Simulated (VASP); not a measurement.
# ZrTeSe in VASP: single point with HSE06

Aim: the single point of ZrTeSe with HSE06.

Everything below comes from runs of VASP 6.6.1. Logs are shortened: lines on timing, memory, paths and dates and some standing lists are left out, and cuts for length are marked.

## (1) The cell of the first run

The cell holds a slab with vacuum, 3 atoms: a = 3.922 Å, b = 3.805 Å, c = 31.086 Å, α = 90.00°, β = 90.00°, γ = 121.02°.

## (2) Single point, HSE06 (uniaxial y strain -4.0%)

Contents of POSCAR:

```
ZrTeSe
1.0
    3.9220400166      0.0000000000      0.0000000000
   -1.9610200083      3.2607228375      0.0000000000
    0.0000000000      0.0000000000     31.0863133048
Zr Se Te
1 1 1
Direct
   -0.0010044161     -0.0020088322      0.2937436141
    0.3377832119      0.6755664238      0.3417145838
    0.6632212042      0.3264424084      0.2330912416
```

Contents of INCAR.step1:

```
PREC = Accurate ; ENCUT = 400
EDIFF = 1E-5 ; ISMEAR = -1
SIGMA = 0.02 ; LREAL = False
LASPH = True ; NELM = 120
ALGO = Normal ; ISIF = 2
LWAVE = True ; LDIPOL = True
IDIPOL = 3 ; DIPOL = 0.5 0.5 0.290
NBANDS = 19 ; GGA = PE
GGA_COMPAT = False ; NELMDL = -8
```

Contents of INCAR.step2:

```
PREC = Accurate ; ENCUT = 400
EDIFF = 1E-6 ; ISMEAR = -1
SIGMA = 0.02 ; LREAL = False
LASPH = True ; NELM = 120
ALGO = Normal ; ISIF = 2
LWAVE = False ; LCHARG = True
LDIPOL = True ; IDIPOL = 3
DIPOL = 0.5 0.5 0.290 ; GGA = PE
LHFCALC = True ; HFSCREEN = 0.2079
PRECFOCK = Normal ; LELF = True
LVHAR = True ; LVACPOTAV = True
NBANDS = 19 ; ISTART = 1
GGA_COMPAT = False
```

Contents of KPOINTS:

```
Automatic mesh
0
Gamma
  6 6 1
```

Potentials or basis: VASP PAW PBE potentials, release 64 (Zr_sv, Se, Te).

Started as:

```sh
cat potpaw_PBE.64/Zr_sv/POTCAR potpaw_PBE.64/Se/POTCAR potpaw_PBE.64/Te/POTCAR > POTCAR
cp INCAR.step1 INCAR
mpirun -np 1 vasp_std > vasp.out
cp INCAR.step2 INCAR
mpirun -np 1 vasp_std > vasp.out
```

OUTCAR:

```text
PREC = Accurate
   ENCUT = 400
   EDIFF = 1E-6
   ISMEAR = -1
   LREAL = False
   LASPH = True
   NELM = 120
   ISIF = 2
   GGA = PE
   LHFCALC = True
   HFSCREEN = 0.2079
   PRECFOCK = Normal
   ISTART = 1

 ion  position               nearest neighbor table
   1  0.999  0.998  0.294-   2 2.67   2 2.68   2 2.68   3 2.89   3 2.92   3 2.92
   2  0.338  0.676  0.342-   1 2.67   1 2.68   1 2.68
   3  0.663  0.326  0.233-   1 2.89   1 2.92   1 2.92

  Warning from LATTYP: Monoclinic adjustment (A1->A3, A2->A1, A3->A2)!
  LATTYP: Found a base centered orthorhombic cell.
 ALAT       =     3.9220400166
 B/A-ratio  =     1.6627687753
 C/A-ratio  =     7.9260571471

  Lattice vectors:

 A1 = (   1.9610200083,  -3.2607228375,   0.0000000000)
 A2 = (   1.9610200083,   3.2607228375,   0.0000000000)
 A3 = (   0.0000000000,   0.0000000000,  31.0863133048)

Analysis of symmetry for initial positions (statically):
=====================================================================
 Subroutine PRICEL returns:
 Original cell was already a primitive cell.

 Routine SETGRP: Setting up the symmetry group for a
 base centered orthorhombic supercell.

 Subroutine GETGRP returns: Found  2 space group operations
 (whereof  2 operations were pure point group operations)
 out of a pool of  8 trial point group operations.

The static configuration has the point symmetry C_1h.

Analysis of symmetry for dynamics (positions and initial velocities):
=====================================================================
 Subroutine PRICEL returns:
 Original cell was already a primitive cell.

 Routine SETGRP: Setting up the symmetry group for a
 base centered orthorhombic supercell.

 Subroutine GETGRP returns: Found  2 space group operations
 (whereof  2 operations were pure point group operations)
 out of a pool of  8 trial point group operations.

The dynamic configuration has the point symmetry C_1h.

 Subroutine INISYM returns: Found  2 space group operations
 (whereof  2 operations are pure point group operations),
 and found     1 'primitive' translations

----------------------------------------------------------------------------------------

                                     Primitive cell

  volume of cell :     397.5531

  direct lattice vectors                    reciprocal lattice vectors
     3.922040017  0.000000000  0.000000000     0.254969352  0.153340233  0.000000000
    -1.961020008  3.260722837  0.000000000     0.000000000  0.306680466  0.000000000
     0.000000000  0.000000000 31.086313305     0.000000000  0.000000000  0.032168498
[... 86 lines left out ...]
   NUPDOWN=      -1.0000    fix difference up-down
   EMIN   =  10.00;   EMAX   =-10.00  energy-range for DOS
   EFERMI =   0.00;   METHOD = LEGACY
   ISMEAR =    -1;   SIGMA  =   0.02  broadening in eV -4-tet -1-fermi 0-gaus
   EFERMI_NEDOS =   21; number of points for ismear=-14 and -15
   IALGO  =     38    algorithm
   IMIX   =      1    mixing-type and parameters
     AMIX     =   0.40;   BMIX     =  1.00
     AMIX_MAG =   1.60;   BMIX_MAG =  1.00
  volume/ion in A,a.u.               =     132.52       894.27
  Fermi-wavevector in a.u.,A,eV,Ry     =   0.642215  1.213610  5.611582  0.412440
  Thomas-Fermi vector in A             =   1.708811
   LORBIT       =      0    0 simple, 1 ext, 2 COOP (PROOUT), +10 PAW based schemes
   GGA     = PE    functional components
   LHFCALC =     T    Hartree Fock is set to
   PRECFOCK=normal    Normal, Fast or Accurate (Low or Medium for compatibility)
   ENCUT4O =  -1.0   cutoff for four orbital integrals eV
   NKREDX  =     1    reduce k-point grid by
   NKREDY  =     1    reduce k-point grid by
   NKREDZ  =     1    reduce k-point grid by
   AEXX    =    0.2500 exact exchange contribution
   HFSCREEN=    0.2079 screening length (either q_TF or 0.3 A-1)
   HFSCREENC=   0.2079 screening length for correlation (either q_TF or 0.3 A-1)
   ENCUTFOCK=  -1.0 apply spherical cutoff to Coloumb kernel
   IVDW    =     0    specifies the selected vdW correction
   LEPSILON=     F    determine dielectric tensor
   LRPA    =     F    only Hartree local field effects (RPA)
 non-spin polarized calculation
  energy-cutoff  :      400.00
  volume of cell :      397.55
 maximum number of plane-waves:      7292
 NGX is ok and might be reduce to    28
  NGX = 20; NGY = 20; NGZ =160

 number of electron      23.9999999 magnetization

 dipolmoment           0.000000      0.000000      0.004304 electrons x Angstroem

 Free energy of the ion-electron system (eV)
  ---------------------------------------------------
  ext. energy  EPLUGINS =         0.00000000
  ---------------------------------------------------
  free energy    TOTEN  =       -22.07835091 eV

  energy without entropy =      -22.07671046  energy(sigma->0) =      -22.07753069

 E-fermi :  -2.6095     XC(G=0):  -1.9341

 val. band max:       -2.8574017013   @ k =   0.0000   0.0000   0.0000
 cond. band min:      -2.6088469811   @ k =   0.5000   0.0000   0.0000
 fundamental gap:      0.2485547202
 Fermi energy:        -2.6095148482

 k-point     1 :       0.0000    0.0000    0.0000
  band No.  band energies     occupation
      1     -56.4293      2.00000
      2     -33.0711      2.00000
      3     -32.9826      2.00000
      4     -32.9721      2.00000
      5     -17.6406      2.00000
      6     -15.3697      2.00000
[... 263 lines left out ...]
      6     -14.2507      2.00000
[... 11 lines left out ...]
     18       2.3143      0.00000
     19       2.9198      0.00000

------------------------ aborting loop because EDIFF is reached ----------------------------------------

  FORCE on cell =-STRESS in cart. coord.  units (eV):
  Direction    XX          YY          ZZ          XY          YZ          ZX
  --------------------------------------------------------------------------------------
  -------------------------------------------------------------------------------------
  Total       -0.1590953      1.1300362     -0.3944007      0.0000000      0.0312862      0.0000000
  in kB       -0.6411694      4.5541552     -1.5894728      0.0000000      0.1260862      0.0000000
  external PRESSURE =       0.7745043 kB  Pullay stress =       0.0000000 kB

 VOLUME and BASIS-vectors are now :
 -----------------------------------------------------------------------------
  energy-cutoff  :      400.00
  volume of cell :      397.55
      direct lattice vectors                 reciprocal lattice vectors
     3.922040017  0.000000000  0.000000000     0.254969352  0.153340233  0.000000000
    -1.961020008  3.260722837  0.000000000     0.000000000  0.306680466  0.000000000
     0.000000000  0.000000000 31.086313305     0.000000000  0.000000000  0.032168498

 POSITION                                       TOTAL-FORCE (eV/Angst)
 -----------------------------------------------------------------------------------
      1.96102      3.25417      9.13141        -0.000000      0.006401     -0.096439
      0.00000      2.20283     10.62265         0.000000      0.005763     -0.047974
      1.96102      1.06444      7.24595         0.000000     -0.012164      0.144413
 -----------------------------------------------------------------------------------
    total drift:                               -0.000000     -0.000189      0.000058

  FREE ENERGIE OF THE ION-ELECTRON SYSTEM (eV)
  ---------------------------------------------------
  free  energy   TOTEN  =       -22.0783509140 eV

  energy  without entropy=      -22.0767104597  energy(sigma->0) =      -22.07753069

 vacuum level on the upper side and lower side of the slab         2.274         2.218
```

OUTCAR.step1:

```text
PREC = Accurate
   ENCUT = 400
   EDIFF = 1E-5
   ISMEAR = -1
   LREAL = False
   LASPH = True
   NELM = 120
   ISIF = 2
   GGA = PE
   NELMDL = -8
[... 503 lines left out ...]
      0.00000      2.20283     10.62265         0.000000      0.031260      0.171858
      1.96102      1.06444      7.24595        -0.000000     -0.015372     -0.272959
 -----------------------------------------------------------------------------------
    total drift:                               -0.000000     -0.000243      0.000055

  FREE ENERGIE OF THE ION-ELECTRON SYSTEM (eV)
  ---------------------------------------------------
  free  energy   TOTEN  =       -18.4854409854 eV

  energy  without entropy=      -18.4840850476  energy(sigma->0) =      -18.48476302

 vacuum level on the upper side and lower side of the slab         2.264         2.198
```

OSZICAR.step1:

```text
N       E                     dE             d eps       ncg     rms          rms(c)
DAV:   1     0.122685435165E+03    0.12269E+03   -0.87840E+03   670   0.724E+02
DAV:   2    -0.500641881589E+01   -0.12769E+03   -0.12458E+03   702   0.176E+02
DAV:   3    -0.194043837222E+02   -0.14398E+02   -0.14332E+02   875   0.505E+01
[... 15 lines left out ...]
DAV:  19    -0.184853438113E+02   -0.76264E-04   -0.32331E-06   532   0.704E-03    0.245E-03
DAV:  20    -0.184854014227E+02   -0.57611E-04   -0.18794E-06   512   0.455E-03    0.268E-03
DAV:  21    -0.184854191898E+02   -0.17767E-04   -0.29234E-07   469   0.178E-03    0.101E-03
DAV:  22    -0.184854336878E+02   -0.14498E-04   -0.58636E-07   494   0.184E-03    0.383E-04
DAV:  23    -0.184854409854E+02   -0.72976E-05   -0.18179E-07   450   0.124E-03
   1 F= -.18485441E+02 E0= -.18484763E+02  d E =-.135594E-02
```

Run time: 63 min. Hardware: 1 thread of Intel Xeon 6975P-C (Granite Rapids), shared host; peak memory 0.63 GiB.

Results:

```
Free energy            : -22.0784 eV
Largest force          : 0.145 eV/Å
Band gap on the k mesh : zero (bands 12 and 13 overlap by 0.08 eV)
```

Forces in eV/Å, atoms in the order of the input:
```
Zr   0.000  0.006 -0.096
Se   0.000  0.006 -0.048
Te   0.000 -0.012  0.144
```

Levels at points of the mesh, in eV from the Fermi level:
```
           k point  band 9  band 10  band 11  band 12  band 13  band 14  band 15  band 16
(0.00, 0.00, 0.00)   -3.45    -2.28    -0.25     0.08     0.69     1.00     1.39     4.05
(0.50, 0.00, 0.00)   -3.70    -3.50    -2.63    -1.42     0.00     2.42     2.95     4.26
(0.00, 0.50, 0.00)   -3.85    -3.73    -2.45    -1.83     0.14     2.58     2.96     4.37
```

Caveat: the cell differs from its parent crystal (uniaxial y strain -4.0%); the PAW data sets were made with another functional, which shifts forces and pressure a little; spin-orbit coupling is left out, which moves the levels of the heavy elements.

The gap in the log of VASP goes by the Fermi energy; the results here count the filled bands.